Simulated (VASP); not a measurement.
Here is a VASP 6.6.1 calculation.

Contents of INCAR:

```
SYSTEM = TaS2
PREC = Accurate
ENCUT = 400
EDIFF = 1E-6
ISMEAR = 0
SIGMA = 0.1
LREAL = .FALSE.
LASPH = .TRUE.
NELM = 120
ALGO = Normal
ISIF = 2
LWAVE = .FALSE.
LCHARG = .FALSE.
LDIPOL = .TRUE.
IDIPOL = 3
DIPOL = 0.5 0.5 0.500
GGA = PE
IVDW = 12
NBANDS = 18
GGA_COMPAT = .FALSE.
NELMDL = -8
```

KPOINTS

```
regular mesh
0
G
  15 15 1
  0 0 0
```

File POSCAR:

```
TaS2
1.0
    3.2990000000      0.0000000000      0.0000000000
   -1.6495000000      2.8570178071      0.0000000000
    0.0000000000      0.0000000000     32.1803051422
S Ta
2 1
Direct
    0.6666666667      0.3333333333      0.4545529480
    0.3333333333      0.6666666667      0.5454470520
    0.0000000000      0.0000000000      0.5000000000
```

Potentials or basis: VASP PAW PBE potentials, release 64 (S, Ta_pv).

Command:

```sh
$ cat potpaw_PBE.64/S/POTCAR potpaw_PBE.64/Ta_pv/POTCAR > POTCAR
$ mpirun -np 1 vasp_std > vasp.out
```

(1) Estimate the dispersion energy per atom.

(2) Predict the band gap on the k mesh.

Results:

(1) -0.298 eV.

(2) zero (an odd number of electrons rules out a gap without spin polarisation).

Caveat: spin-orbit coupling is left out, which moves the levels of the heavy elements; an odd number of electrons without spin polarisation forces a metal; a magnetic or distorted state may lie lower.

Run time: the PBE+D3(BJ) single point behind this (3 atoms in its input) took 2 min of wall time on one MPI rank of Intel Xeon 8481C. The host was shared with other jobs, which can slow a run.
